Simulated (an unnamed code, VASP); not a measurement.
# Two plane-wave programs on FeO

Contents of INCAR:

```
PREC     = Accurate       # precision mode
ENCUT    = 1340           # plane-wave cutoff, eV
EDIFF    = 1E-6           # SCF threshold, eV
ISMEAR   = -1             # smearing method
SIGMA    = 0.05           # smearing width, eV
LREAL    = False          # projectors in reciprocal space
LASPH    = True           # aspherical terms in the spheres
NELM     = 200            # most SCF steps
ALGO     = Normal         # electronic algorithm
ISIF     = 2              # what is computed and relaxed
LWAVE    = False          # write WAVECAR
LCHARG   = False          # write CHGCAR
ISPIN    = 2              # spin polarisation
MAGMOM   = 3 0            # initial moments
LORBIT   = 11             # projections on sites
LMAXMIX  = 4              # l up to which the mixer works
GGA      = B5             # functional
ALDAX    = 1.0          
AGGAX    = 1.0          
AGGAC    = 1.0          
ALDAC    = 0.0          
NBANDS   = 22             # bands
GGA_COMPAT= False
```

KPOINTS

```
Automatic mesh
0
Gamma
  11 11 11
```

POSCAR

```
FeO
1.0
    0.0000000000      2.1554000000      2.1554000000
    2.1554000000      0.0000000000      2.1554000000
    2.1554000000      2.1554000000      0.0000000000
Fe O
1 1
Direct
    0.0000000000      0.0000000000      0.0000000000
    0.5000000000      0.5000000000      0.5000000000
```

File input.yaml:

```yaml
crystal:
  lattice:
    - [0.0, 2.1554, 2.1554]
    - [2.1554, 0.0, 2.1554]
    - [2.1554, 2.1554, 0.0]
  atoms:
    - { symbol: Fe, position: [0.0, 0.0, 0.0], spin: 3.0 }
    - { symbol: O, position: [0.5, 0.5, 0.5] }
hamiltonian:
  xc: blyp
  pseudopotentials: { kind: paw }
magnetization:
  spin_polarized: true
kpoints:
  mp_grid: { grid: [11, 11, 11] }
  band_path:
    path:
      - [[0.0, 0.0, 0.0], [0.5, 0.0, 0.5], [0.5, 0.25, 0.75], [0.375, 0.375, 0.75], [0.0, 0.0, 0.0], [0.5, 0.5, 0.5], [0.625, 0.25, 0.625], [0.5, 0.25, 0.75], [0.5, 0.5, 0.5], [0.375, 0.375, 0.75]]
      - [[0.625, 0.25, 0.625], [0.5, 0.0, 0.5]]
    npoints: 14
scf:
  occupations: { method: fermi_dirac, width: 0.05 }
  n_extra_bands: 6
output:
  forces: true
  stress: true
  eigenvalues: true
  fatbands: false
  write_density: true
  write_potential: true
  elf: true
  volumetric_format: npy
```

Alike in both runs: functional BLYP; k mesh 11 × 11 × 11; occupations fermi-dirac, width 0.05 eV; collinear spin.

|  | VASP | unnamed code |
| --- | --- | --- |
| version | VASP 6.6.1 | unnamed code |
| potentials or method | VASP PAW PBE potentials, release 64 (Fe_sv, O_h) | unnamed-code PAW |
| plane-wave cutoff (eV) | 1340 | 420 |
| valence electrons in the cell | 22 | 22 |
| task | single point | band structure |

VASP gave:

- gap on the k mesh at the Fermi level (eV): none
- pressure (GPa): 6.2
- net moment per atom (μB): 2.00
- size of the moment on the site where the two differ most (μB): 0.25

Question: Estimate the unnamed code's values.

Answer: gap on the k mesh at the Fermi level (eV): none; pressure (GPa): 6.8; net moment per atom (μB): 2.00; size of the moment on the site where the two differ most (μB): 0.34.

VASP's potentials were made for PBE, not for BLYP. Site moments also hang on the region over which each program counts them. A gap of «none» marks a metal or a gap that the smearing closes. The functional is the same, so the differences come from potentials, cutoffs and numerics.

Run times:

|  | VASP | unnamed code |
| --- | --- | --- |
| wall time | not given | 4.2 s |
| run on | 1 core | 2 threads |
| processor | Intel Xeon Platinum 8488C (Sapphire Rapids) | Intel Xeon Platinum 8259CL (Skylake/Cascade Lake) |
| launch command | `mpirun -np 1 vasp_std > vasp.out` | `dft run input.yaml --threads 2 --pin off --max-ram 5632MiB --backend cpu --events-out ev --progress --plain --runs-dir out` |

Each time is that of a single run on a host shared with other jobs, which can slow it. A run may also have computed things that aren't shown. The unnamed code was a development build. These times show the scale of the cost.
